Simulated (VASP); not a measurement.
# Rh (Im-3m) in VASP: a series of runs

Runs on Rh. Level: r2SCAN. Tasks: electric field gradients.

Everything below comes from runs of VASP 6.6.1. Logs are shortened: lines on timing, memory, paths and dates and some standing lists are left out, and cuts for length are marked.

**1. The cell of the first run**

It takes space group Im-3m (No. 229, cubic). Conventional cell: a = 3.029 Å, b = 3.029 Å, c = 3.029 Å, α = 90.00°, β = 90.00°, γ = 90.00°. Within 3.5 Å of Rh (site symmetry m-3m) lie 14 Rh at 2.62 to 3.03 Å.

This isn't the form of Rh at room conditions, which is fcc.

**2. Electric field gradients, r2SCAN (13.89 Å³/atom)**

The input, POSCAR:

```
Rh
1.0
   -1.5144787490      1.5144787490      1.5144787490
    1.5144787490     -1.5144787490      1.5144787490
    1.5144787490      1.5144787490     -1.5144787490
Rh
1
Direct
    0.0000000000      0.0000000000      0.0000000000
```

The input, INCAR.step1:

```
SYSTEM = Rh
ALGO     = Normal         ! electronic algorithm
EDIFF    = 1E-5           ! SCF threshold, eV
ENCUT    = 510            ! plane-wave cutoff, eV
GGA      = PE             ! functional
GGA_COMPAT= .FALSE.      
ISMEAR   = -1             ! smearing method
LASPH    = .TRUE.         ! aspherical terms in the spheres
LCHARG   = .FALSE.        ! write CHGCAR
LREAL    = .FALSE.        ! projectors in reciprocal space
LWAVE    = .TRUE.         ! write WAVECAR
NBANDS   = 14             ! bands
NELM     = 120            ! most SCF steps
PREC     = Accurate       ! precision mode
SIGMA    = 0.05           ! smearing width, eV
```

The input, INCAR.step2:

```
SYSTEM = Rh
ALGO     = Normal         ! electronic algorithm
EDIFF    = 1E-8           ! SCF threshold, eV
ENCUT    = 510            ! plane-wave cutoff, eV
GGA_COMPAT= .FALSE.      
ISIF     = 2              ! what is computed and relaxed
ISMEAR   = -1             ! smearing method
ISTART   = 1            
LASPH    = .TRUE.         ! aspherical terms in the spheres
LCHARG   = .FALSE.        ! write CHGCAR
LEFG     = .TRUE.       
LMIXTAU  = .TRUE.       
LREAL    = .FALSE.        ! projectors in reciprocal space
LWAVE    = .FALSE.        ! write WAVECAR
METAGGA  = R2SCAN         ! meta-GGA
NBANDS   = 14             ! bands
NELM     = 120            ! most SCF steps
PREC     = Accurate       ! precision mode
SIGMA    = 0.05           ! smearing width, eV
```

The input, KPOINTS:

```
k-points
0
G
  16 16 16
  0 0 0
```

Potentials or basis: VASP PAW PBE potentials, release 64 (Rh_sv_GW).

The run is started by

```
cat potpaw_PBE.64/Rh_sv_GW/POTCAR > POTCAR
cp INCAR.step1 INCAR
mpirun -np 1 vasp_std > vasp.out
cp INCAR.step2 INCAR
mpirun -np 1 vasp_std > vasp.out
```

OUTCAR:

```text
SYSTEM = Rh
   EDIFF = 1E-8
   ENCUT = 510
   ISIF = 2
   ISMEAR = -1
   ISTART = 1
   LASPH = .TRUE.
   LREAL = .FALSE.
   METAGGA = R2SCAN
   NELM = 120
   PREC = Accurate

 ion  position               nearest neighbor table
   1  0.000  0.000  0.000-

  LATTYP: Found a body centered cubic cell.
 ALAT       =     3.0289574980

  Lattice vectors:

 A1 = (  -1.5144787490,   1.5144787490,   1.5144787490)
 A2 = (   1.5144787490,  -1.5144787490,   1.5144787490)
 A3 = (   1.5144787490,   1.5144787490,  -1.5144787490)

Analysis of symmetry for initial positions (statically):
=====================================================================
 Subroutine PRICEL returns:
 Original cell was already a primitive cell.

 Routine SETGRP: Setting up the symmetry group for a
 body centered cubic supercell.

 Subroutine GETGRP returns: Found 48 space group operations
 (whereof 48 operations were pure point group operations)
 out of a pool of 48 trial point group operations.

The static configuration has the point symmetry O_h .

Analysis of symmetry for dynamics (positions and initial velocities):
=====================================================================
 Subroutine PRICEL returns:
 Original cell was already a primitive cell.

 Routine SETGRP: Setting up the symmetry group for a
 body centered cubic supercell.

 Subroutine GETGRP returns: Found 48 space group operations
 (whereof 48 operations were pure point group operations)
 out of a pool of 48 trial point group operations.

The dynamic configuration has the point symmetry O_h .

 Subroutine INISYM returns: Found 48 space group operations
 (whereof 48 operations are pure point group operations),
 and found     1 'primitive' translations

----------------------------------------------------------------------------------------

                                     Primitive cell

  volume of cell :      13.8947

  direct lattice vectors                    reciprocal lattice vectors
    -1.514478749  1.514478749  1.514478749     0.000000000  0.330146594  0.330146594
     1.514478749 -1.514478749  1.514478749     0.330146594  0.000000000  0.330146594
     1.514478749  1.514478749 -1.514478749     0.330146594  0.330146594  0.000000000

  length of vectors
[... 121 lines left out ...]
  ext. energy  EPLUGINS =         0.00000000
  ---------------------------------------------------
  free energy    TOTEN  =       -22.90875012 eV

  energy without entropy =      -22.88865524  energy(sigma->0) =      -22.89870268

 E-fermi :  10.3019     XC(G=0): -15.1547

 val. band max:       10.3007229557   @ k =   0.3750   0.1250   0.0625
 cond. band min:      10.3022341881   @ k =  -0.2500   0.3750   0.0625
 fundamental gap:      0.0015112324
 Fermi energy:        10.3018571739

 k-point     1 :       0.0000    0.0000    0.0000
  band No.  band energies     occupation
      1     -70.4483      2.00000
      2     -37.1017      2.00000
      3     -37.1017      2.00000
      4     -37.1017      2.00000
      5       2.4747      2.00000
      6       7.3260      2.00000
      7       7.3260      2.00000
      8       7.3260      2.00000
      9       9.8154      1.99988
     10       9.8154      1.99988
     11      29.4388      0.00000
     12      29.4388      0.00000
     13      29.4388      0.00000
     14      40.1866      0.00000
[... 377 lines left out ...]
      1     -70.3354      2.00000
      2     -37.7006      2.00000
      3     -37.3511      2.00000
      4     -37.1657      2.00000
      5       5.3006      2.00000
      6       6.2538      2.00000
      7       7.4247      2.00000
      8       9.3900      2.00000
      9      10.3313      0.71414
     10      12.8448      0.00000
     11      24.1959      0.00000
     12      25.6562      0.00000
     13      29.9346      0.00000
     14      33.6085      0.00000

 [... further k-points ...]
[... 5 lines left out ...]
  --------------------------------------------------------------------------------------
  -------------------------------------------------------------------------------------
  Total        0.0411418      0.0411418      0.0411418      0.0000000      0.0000000      0.0000000
  in kB        4.7439967      4.7439967      4.7439967      0.0000000      0.0000000      0.0000000
  external PRESSURE =       4.7439967 kB  Pullay stress =       0.0000000 kB

 VOLUME and BASIS-vectors are now :
 -----------------------------------------------------------------------------
  energy-cutoff  :      510.00
  volume of cell :       13.89
      direct lattice vectors                 reciprocal lattice vectors
    -1.514478749  1.514478749  1.514478749     0.000000000  0.330146594  0.330146594
     1.514478749 -1.514478749  1.514478749     0.330146594  0.000000000  0.330146594
     1.514478749  1.514478749 -1.514478749     0.330146594  0.330146594  0.000000000

 POSITION                                       TOTAL-FORCE (eV/Angst)
 -----------------------------------------------------------------------------------
      0.00000      0.00000      0.00000        -0.000000      0.000000      0.000000
 -----------------------------------------------------------------------------------
    total drift:                                0.000000      0.000000      0.000000

  FREE ENERGIE OF THE ION-ELECTRON SYSTEM (eV)
  ---------------------------------------------------
  free  energy   TOTEN  =       -22.9087501240 eV

  energy  without entropy=      -22.8886552356  energy(sigma->0) =      -22.89870268

 Electric field gradients (V/A^2)
---------------------------------------------------------------------
 ion       V_xx      V_yy      V_zz      V_xy      V_xz      V_yz
---------------------------------------------------------------------
   1       0.000    -0.000     0.000    -0.001    -0.001    -0.001
---------------------------------------------------------------------

 Electric field gradients after diagonalization (V/A^2)
 (convention: |V_zz| > |V_xx| > |V_yy|)
----------------------------------------------------------------------
 ion       V_xx      V_yy      V_zz     asymmetry (V_yy - V_xx)/ V_zz
----------------------------------------------------------------------
   1       0.001     0.001    -0.002       0.000
----------------------------------------------------------------------

           NMR quadrupolar parameters

 Cq : quadrupolar parameter    Cq=e*Q*V_zz/h
 eta: asymmetry parameters     (V_yy - V_xx)/ V_zz
 Q  : nuclear electric quadrupole moment in mb (millibarn)
----------------------------------------------------------------------
 ion       Cq(MHz)       eta       Q (mb)
----------------------------------------------------------------------
   1      -0.000       0.000       1.000
----------------------------------------------------------------------
```

OSZICAR.step1:

```text
N       E                     dE             d eps       ncg     rms          rms(c)
DAV:   1     0.236836149971E+03    0.23684E+03   -0.98674E+03  4260   0.149E+03
DAV:   2     0.512688048441E+01   -0.23171E+03   -0.21216E+03  4144   0.628E+02
DAV:   3    -0.668535876037E+01   -0.11812E+02   -0.11300E+02  5816   0.135E+02
DAV:   4    -0.697352411182E+01   -0.28817E+00   -0.28784E+00  4648   0.237E+01
DAV:   5    -0.699551752168E+01   -0.21993E-01   -0.21992E-01  6932   0.611E+00    0.522E+01
DAV:   6    -0.608082434652E+01    0.91469E+00   -0.18460E+00  6270   0.311E+01    0.221E+01
DAV:   7    -0.604798862797E+01    0.32836E-01   -0.54570E-02  6636   0.319E+00    0.761E+00
DAV:   8    -0.604426308601E+01    0.37255E-02   -0.10991E-02  5064   0.280E+00    0.174E-01
DAV:   9    -0.604425713164E+01    0.59544E-05   -0.23013E-04  6086   0.290E-01    0.797E-02
DAV:  10    -0.604425077155E+01    0.63601E-05   -0.10798E-05  3554   0.583E-02
   1 F= -.60442508E+01 E0= -.60330789E+01  d E =-.223437E-01
```

Wall time 1.9 min (1 thread of Intel Xeon Platinum 8259CL at 2.50GHz (Skylake/Cascade Lake), shared host); peak memory 0.16 GiB.

Results:

- Free energy: -22.9088 eV
- Pressure: 0.5 GPa
- Band gap on the k mesh: zero (an odd number of electrons rules out a gap without spin polarisation)
- Largest electric field gradient by atom: under 0.05 V/Å² on every atom

Caveat: the PAW data sets were made with another functional, which shifts forces and pressure a little.

(Continued in part 2 of 2.)
